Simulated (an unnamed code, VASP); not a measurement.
**One calculation of TePt, two programs**

```
CELL_PARAMETERS angstrom
1.96827 1.13638 6.61633
-1.96827 1.13638 6.61633
0.00000 -2.27276 6.61633
ATOMIC_POSITIONS crystal
Pt 0.12967 0.12967 0.12967
Pt 0.87033 0.87033 0.87033
Te 0.40200 0.40200 0.40200
Te 0.59800 0.59800 0.59800
```

Alike in both runs: task single point; functional PBEsol; k mesh 8 × 8 × 8; occupations fermi-dirac, width 0.05 eV; no spin polarisation.

|  | VASP | unnamed code |
| --- | --- | --- |
| version | VASP 6.6.1 | unnamed code |
| potentials or method | VASP PAW PBE potentials, release 64 (Pt, Te) | unnamed-code PAW |
| plane-wave cutoff (eV) | 520 | 420 |
| valence electrons in the cell | 32 | 68 |

|  | VASP | unnamed code | unnamed code less VASP |
| --- | --- | --- | --- |
| gap on the k mesh at the Fermi level (eV) | none | none | - |
| pressure (GPa) | 2.3 | 2.4 | +0.15 |
| traceless stress, the component that is largest in VASP (GPa) | -0.75 | -0.78 | -0.025 |
| rms of the force components (eV/Å) | 0.161 | 0.163 | +0.0024 |

VASP's potentials were made for PBE, not for PBEsol. Atom by atom the forces differ by 0.003 eV/Å (rms over components). A gap of «none» marks a metal or a gap that the smearing closes. With one functional, cell and mesh, what is left measures potentials, basis and numerics. VASP's potentials hold 32 valence electrons a cell and the unnamed code's 68, so a difference there can come from the potentials and not from the codes.

Spin-orbit coupling is off throughout.

Run times:

- unnamed code: 8.9 s of wall time on 1 thread of an Intel Xeon at 2.3 GHz, started by `dft run input.yaml --threads 1 --pin off --max-ram 3584MiB --backend cpu --events-out ev --progress --plain --runs-dir out`.

Each time is that of a single run on a shared host, so it is rough. A run may also have computed things that aren't shown. The unnamed code was a development build.
